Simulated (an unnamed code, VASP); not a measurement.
## Al3Cu: VASP beside the unnamed code

```
Al Cu
1.0
     2.81539    0.00000    0.00000
     0.00000    2.73217    0.00000
     0.00000    0.00000    7.59186
Al Cu
3 1
Cartesian
  0.0000 0.0000 3.7959
  1.4077 1.3661 1.6903
  1.4077 1.3661 5.9016
  0.0000 0.0000 0.0000
```

Change from the starting cell: strain +0.0150 x Voigt [1, -1, 0, 0, 0, 0], atoms carried along.

Alike in both runs: task single point; functional r2SCAN; k mesh 18 × 18 × 6; occupations gaussian, width 0.15 eV; no spin polarisation.

|  | VASP | unnamed code |
| --- | --- | --- |
| version | VASP 6.6.1 | unnamed code |
| potentials or method | VASP PAW PBE potentials, release 64 (Al, Cu) | scalar-relativistic, plane waves, PAW |
| plane-wave cutoff (eV) | 520 | 500 |
| valence electrons in the cell | 20 | 28 |

The unnamed code gave:

```
gap on the k mesh at the Fermi level (eV)                     : none
pressure (GPa)                                                : 0.1
traceless stress, the component that is largest in VASP (GPa) : 2.56
rms of the force components (eV/Å)                            : 0.012
```

Task: What did VASP give for the same quantities?

Result: gap on the k mesh at the Fermi level (eV): none; pressure (GPa): -0.1; traceless stress, the component that is largest in VASP (GPa): 2.55; rms of the force components (eV/Å): 0.019.

VASP's potentials were made for PBE, not for r2SCAN. Atom by atom the forces differ by 0.007 eV/Å (rms over components). A gap of «none» marks a metal or a gap that the smearing closes. The functional is the same, so the differences come from potentials, cutoffs and numerics. VASP's potentials hold 20 valence electrons a cell and the unnamed code's 28, so a difference there can come from the potentials and not from the codes.

Cost of the runs:

|  | VASP | unnamed code |
| --- | --- | --- |
| wall time | not given | 17 s |
| run on | 1 core | 1 thread |
| processor | Intel Xeon Platinum 8488C (Sapphire Rapids) | AMD EPYC 9R45 (Zen 5) |
| launch command | `mpirun -np 1 vasp_std > vasp.out` | `dft run input.yaml --threads 1 --pin off --max-ram 2560MiB --backend cpu --events-out ev --progress --plain --runs-dir out` |

Each run was timed once on a host shared with other jobs, which can slow it. A run may also have computed things that aren't shown. The unnamed code was a development build. These times show the scale of the cost.
